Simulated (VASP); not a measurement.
Write the native input for VASP 6.6.1 that does the following.

```yaml
Task: single point
Functional: LDA
Potentials_or_basis: VASP PAW LDA potentials, release 64 (Si, Ni)
Cutoff: 600 eV
k_mesh: 4 × 6 × 4
Occupations: gaussian, width 0.1 eV
Spin: no spin polarisation
Dipole_correction: no
Further_INCAR_settings: ALGO = Normal; EDIFF = 1e-06; NBANDS = 38
```

The structure of SiNi lies in POSCAR:

```
SiNi
1.0
    5.1284516936      0.0000000000      0.0000000000
    0.0000000000      3.2636277855      0.0000000000
    0.0000000000      0.0000000000      5.4947702099
Si Ni
4 4
Direct
    0.3200052615      0.7500000000      0.0828779199
    0.1799947385      0.2500000000      0.5828779199
    0.8200052615      0.7500000000      0.4171220801
    0.6799947385      0.2500000000      0.9171220801
    0.0082287893      0.2500000000      0.1868959642
    0.4917712107      0.7500000000      0.6868959642
    0.5082287893      0.2500000000      0.3131040358
    0.9917712107      0.7500000000      0.8131040358
```

One way to write it, as run:

INCAR

```
PREC     = Accurate       # precision mode
ENCUT    = 600            # plane-wave cutoff, eV
EDIFF    = 1E-6           # SCF threshold, eV
ISMEAR   = 0              # smearing method
SIGMA    = 0.1            # smearing width, eV
LREAL    = F              # projectors in reciprocal space
LASPH    = T              # aspherical terms in the spheres
NELM     = 120            # most SCF steps
ALGO     = Normal         # electronic algorithm
ISIF     = 2              # what is computed and relaxed
LWAVE    = F              # write WAVECAR
LCHARG   = T              # write CHGCAR
LELF     = T              # ELF
LVHAR    = T            
NBANDS   = 38             # bands
GGA_COMPAT= F
```

KPOINTS

```
Automatic mesh
0
Gamma
  4 6 4
```

Potentials or basis: VASP PAW LDA potentials, release 64 (Si, Ni).

Launch:

```console
$ cat potpaw_LDA.64/Si/POTCAR potpaw_LDA.64/Ni/POTCAR > POTCAR
$ mpirun -np 1 vasp_std > vasp.out
```

It gave:

| Quantity | Value |
| --- | --- |
| Pressure | 0.7 GPa |
| Largest force | 0.020 eV/Å |
| Band gap on the k mesh | zero (bands 28 and 29 overlap by 1.57 eV) |

Wall time 2.2 min on 1 thread of Oxide Virtual Turin-like Processor (shared host), peak memory 0.22 GiB.
